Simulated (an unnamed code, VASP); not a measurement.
One calculation of TiN, two programs

```
CELL_PARAMETERS angstrom
3.00289 0.00000 0.00000
0.00000 4.24673 0.00000
0.00000 0.00000 19.50434
ATOMIC_POSITIONS crystal
Ti 0.50000 0.50000 0.38453
Ti 0.00000 0.00000 0.46151
Ti 0.50000 0.50000 0.53849
Ti 0.00000 0.00000 0.61547
N 0.50000 0.00000 0.38453
N 0.00000 0.50000 0.46151
N 0.50000 0.00000 0.53849
N 0.00000 0.50000 0.61547
```

Alike in both runs: task single point; functional PBE; k mesh 12 × 8 × 1; occupations gaussian, width 0.1 eV; no spin polarisation.

|  | VASP | unnamed code |
| --- | --- | --- |
| version | VASP 6.6.1 | unnamed code |
| potentials or method | VASP PAW PBE potentials, release 64 (Ti_sv, N) | scalar-relativistic, plane waves, PAW |
| plane-wave cutoff (eV) | 520 | 420 |
| valence electrons in the cell | 68 | 68 |

|  | VASP | unnamed code | unnamed code less VASP |
| --- | --- | --- | --- |
| gap on the k mesh at the Fermi level (eV) | none | none | - |
| rms of the force components (eV/Å) | 0.704 | 0.708 | +0.0037 |

A gap of «none» marks a metal or a gap that the smearing closes. The unnamed code's warnings: xc potential rough in thin density.

Run times:

|  | VASP | unnamed code |
| --- | --- | --- |
| wall time | not given | 114 s |
| run on | 1 core | 1 thread |
| processor | Intel Xeon Platinum 8259CL (Skylake/Cascade Lake) | AMD EPYC (Zen 3) |
| launch command | `mpirun -np 1 vasp_std > vasp.out` | `dft run input.yaml --threads 1 --pin off --max-ram 2560MiB --backend cpu --events-out ev --progress --plain --runs-dir out` |

Each time is that of a single run on a host shared with other jobs, which can slow it. A run may also have computed things that aren't shown. The unnamed code was a development build. These times show the scale of the cost.
